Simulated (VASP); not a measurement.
Input of a VASP 6.6.1 run:

The input INCAR:

```
SYSTEM = BaSi3
PREC = Accurate
ENCUT = 500
EDIFF = 1E-6
ISMEAR = 0
SIGMA = 0.1
LREAL = .False.
LASPH = .True.
NELM = 120
ALGO = Normal
ISIF = 2
LWAVE = .False.
LCHARG = .False.
GGA = PE
NBANDS = 32
GGA_COMPAT = .False.
```

Contents of KPOINTS:

```
regular mesh
0
Gamma
  4 4 4
  0 0 0
```

File POSCAR:

```
BaSi3
1.0
    5.7173269299      0.0000000000      0.0000000000
    0.0000000000      5.7173269299      0.0000000000
    0.0000000000      0.0000000000      5.7173269299
Ba Si
2 6
Direct
    0.0000000000      0.0000000000      0.0000000000
    0.5000000000      0.5000000000      0.5000000000
    0.0000000000      0.5000000000      0.2500000000
    0.0000000000      0.5000000000      0.7500000000
    0.2500000000      0.0000000000      0.5000000000
    0.7500000000      0.0000000000      0.5000000000
    0.5000000000      0.7500000000      0.0000000000
    0.5000000000      0.2500000000      0.0000000000
```

Potentials or basis: VASP PAW PBE potentials, release 64 (Ba_sv, Si).

Launch:

```sh
$ cat potpaw_PBE.64/Ba_sv/POTCAR potpaw_PBE.64/Si/POTCAR > POTCAR
$ mpirun -np 1 vasp_std > vasp.out
```

(1) What does it give for the pressure?

(2) What does it give for the band gap on the k mesh?

## Answers

(1) 0.5 GPa.

(2) zero (bands 22 and 23 overlap by 1.99 eV).

Caveat: spin-orbit coupling is left out, which moves the levels of the heavy elements.

Run time: the PBE single point behind this (8 atoms in its input) took 52 s of wall time on one MPI rank of Intel Xeon (Emerald Rapids). The host was shared, so the time is rough.
